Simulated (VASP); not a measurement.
B2C3:

```
CELL_PARAMETERS angstrom
2.60812 0.03195 0.00957
-1.27639 2.24096 -0.04255
0.03847 -0.17524 10.91838
ATOMIC_POSITIONS crystal
B 0.67829 0.35338 0.41612
B 0.63214 0.33489 0.91430
B 0.33699 0.65012 0.08452
B 0.32382 0.68654 0.57633
C 0.57307 0.31384 0.26887
C 0.67240 0.28259 0.77205
C 0.34625 0.69245 0.21704
C 0.36709 0.64067 0.73924
C 0.03672 0.95300 0.50566
C 0.03322 0.09251 0.00587
```

* Program: VASP 6.6.1
* Task: relaxation of cell and atoms
* Functional: PBE
* Potentials or basis: VASP PAW PBE potentials, release 64 (B, C)
* Cutoff: 600 eV
* k mesh: 12 × 12 × 2
* Occupations: gaussian, width 0.2 eV
* Spin: no spin polarisation

At the start: pressure 2.8 GPa; volume 6.42 Å³/atom.

How do energy, volume and symmetry change on relaxing?

Over 24 steps the energy falls by 327.9 meV/atom and the volume is 6.14 Å³/atom (-4.5 %); space group P1 (No. 1, to 0.1 Å) before, P-3m1 (No. 164, to 0.1 Å).

The path:
```
step  energy change (eV)  largest force (eV/Å)  pressure (GPa)  volume (Å³)
   1              0.0000                5.8377            2.75        64.24
   2             -1.0635                8.2974           -9.59        65.18
   3             -2.5007                2.4199          -12.77        64.78
   4             -2.7786                3.9866            6.80        60.62
   5             -3.0208                1.5069           -2.87        62.25
   6             -3.1280                1.3083            3.23        60.95
   7             -3.1517                0.7606            1.10        61.33
   8             -3.2069                0.6042            0.87        61.30
   9             -3.2081                0.6592            0.88        61.29
  10             -3.2387                0.3702           -0.42        61.49
  11             -3.2390                0.3527           -0.34        61.47
  12             -3.2588                0.2826           -0.51        61.47
  13             -3.2598                0.3160           -0.53        61.47
  14             -3.2700                0.2049            0.21        61.32
  15             -3.2701                0.2323            0.31        61.31
  16             -3.2748                0.1803            0.11        61.33
  17             -3.2748                0.2053            0.09        61.33
  18             -3.2771                0.1450           -0.12        61.38
  19             -3.2772                0.1021           -0.09        61.37
  20             -3.2783                0.0632           -0.06        61.36
  21             -3.2783                0.0704           -0.06        61.36
  22             -3.2788                0.0284            0.05        61.34
  23             -3.2788                0.0297            0.05        61.34
  24             -3.2789                0.0245           -0.01        61.35
```

Final structure:
```
CELL_PARAMETERS angstrom
2.60268 0.00027 -0.00111
-1.30175 2.25377 0.00070
0.00486 -0.00085 10.45868
ATOMIC_POSITIONS crystal
B 0.66607 0.33397 0.42627
B 0.66678 0.33290 0.92628
B 0.33351 0.66690 0.07370
B 0.33369 0.66662 0.57373
C 0.66618 0.33385 0.27440
C 0.66685 0.33260 0.77449
C 0.33291 0.66721 0.22557
C 0.33365 0.66605 0.72560
C 0.00019 0.99999 0.49997
C 0.00017 0.99990 0.99998
```

Time and hardware: the PBE cell relaxation behind this (10 atoms in its input) took 84 min of wall time on one MPI rank of Intel Xeon 8259CL. Launch command: `mpirun -np 1 vasp_std > vasp.out`. The host was shared with other jobs.
